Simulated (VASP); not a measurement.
Input of a VASP 6.6.1 run:

Contents of INCAR:

```
  PREC = Accurate
  ENCUT = 600
  EDIFF = 1E-6
  ISMEAR = 0
  SIGMA = 0.2
  LREAL = False
  LASPH = True
  NELM = 120
  ALGO = Normal
  ISIF = 2
  LWAVE = False
  LCHARG = False
  GGA = PE
  NBANDS = 26
  GGA_COMPAT = False
```

The input KPOINTS:

```
regular mesh
0
Gamma
  6 6 2
```

POSCAR

```
HfB5C2
1.0
    3.1028566036      0.0000000000      0.0000000000
   -1.5514283018      2.6871526430      0.0000000000
    0.0000000000      0.0000000000      8.3782627711
Hf B C
1 5 2
Direct
    0.0000000000      0.0000000000      0.0000000000
    0.6666666667      0.3333333333      0.6556550050
    0.3333333333      0.6666666667      0.6418289859
    0.3333333333      0.6666666667      0.3443449950
    0.6666666667      0.3333333333      0.3581710141
    0.0000000000      0.0000000000      0.5000000000
    0.6666666667      0.3333333333      0.8385999549
    0.3333333333      0.6666666667      0.1614000451
```

Potentials or basis: VASP PAW PBE potentials, release 64 (Hf_pv, B, C).

Run with:

```console
$ cat potpaw_PBE.64/Hf_pv/POTCAR potpaw_PBE.64/B/POTCAR potpaw_PBE.64/C/POTCAR > POTCAR
$ mpirun -np 1 vasp_std > vasp.out
```

Task: What does it give for the pressure?

Result: -0.5 GPa.

Task: Predict the largest force.

Result: 0.051 eV/Å.

Task: Estimate the band gap on the k mesh.

Result: Zero (an odd number of electrons rules out a gap without spin polarisation).

Forces in eV/Å, atoms in the order of the input:
```
Hf   0.000  0.000  0.000
B    0.000  0.000 -0.051
B    0.000  0.000  0.023
B    0.000  0.000  0.051
B    0.000  0.000 -0.023
B    0.000  0.000  0.000
C    0.000  0.000 -0.014
C    0.000  0.000  0.014
```

Caveat: the k points lie up to 0.39 Å⁻¹ apart, too coarse for converged energies and pressures of a metal; spin-orbit coupling is left out, which moves the levels of the heavy elements; an odd number of electrons without spin polarisation forces a metal; a magnetic or distorted state may lie lower.

Time and hardware: the PBE single point behind this (8 atoms in its input) took 50 s on one MPI rank of Intel Xeon 8481C. The host was shared with other jobs, which can slow a run.
